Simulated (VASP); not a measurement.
Here is a VASP 6.6.1 calculation.

File INCAR:

```
PREC = Accurate ; ENCUT = 400
EDIFF = 1E-6 ; ISMEAR = -1
SIGMA = 0.1 ; LREAL = False
LASPH = True ; NELM = 120
ALGO = Normal ; ISIF = 2
LWAVE = False ; LCHARG = False
GGA = PS ; NBANDS = 28
GGA_COMPAT = False ; NELMDL = -8
```

Contents of KPOINTS:

```
Automatic mesh
0
Gamma
  3 3 3
```

POSCAR

```
Ca3SbAs
1.0
    5.4900000000      0.0000000000      0.0000000000
    0.0000000000      5.4900000000      0.0000000000
    0.0000000000      0.0000000000     10.4900000000
Ca Sb As
3 1 1
Direct
    0.0000000000      0.5000000000      0.2616777884
    0.5000000000      0.0000000000      0.2616777884
    0.5000000000      0.5000000000      0.0000000000
    0.0000000000      0.0000000000      0.0000000000
    0.5000000000      0.5000000000      0.2616777884
```

Potentials or basis: VASP PAW PBE potentials, release 64 (Ca_sv, Sb, As).

Launch:

```console
$ cat potpaw_PBE.64/Ca_sv/POTCAR potpaw_PBE.64/Sb/POTCAR potpaw_PBE.64/As/POTCAR > POTCAR
$ mpirun -np 1 vasp_std > vasp.out
```

(1) Estimate the band gap on the k mesh.

(2) What does it give for the largest force?

Answers

(1) 0.38 eV.

(2) 1.336 eV/Å.

Caveat: there is no dipole correction, which matters where the two faces differ; semilocal functionals underestimate gaps, and a narrow one can read as zero; the PAW data sets were made with another functional, which shifts forces and pressure a little; spin-orbit coupling is left out, which moves the levels of the heavy elements.

The PBEsol single point behind this (5 atoms in its input) took 68 s (wall time) on one MPI rank of Intel Xeon 8481C. The host was shared with other jobs, which can slow a run.
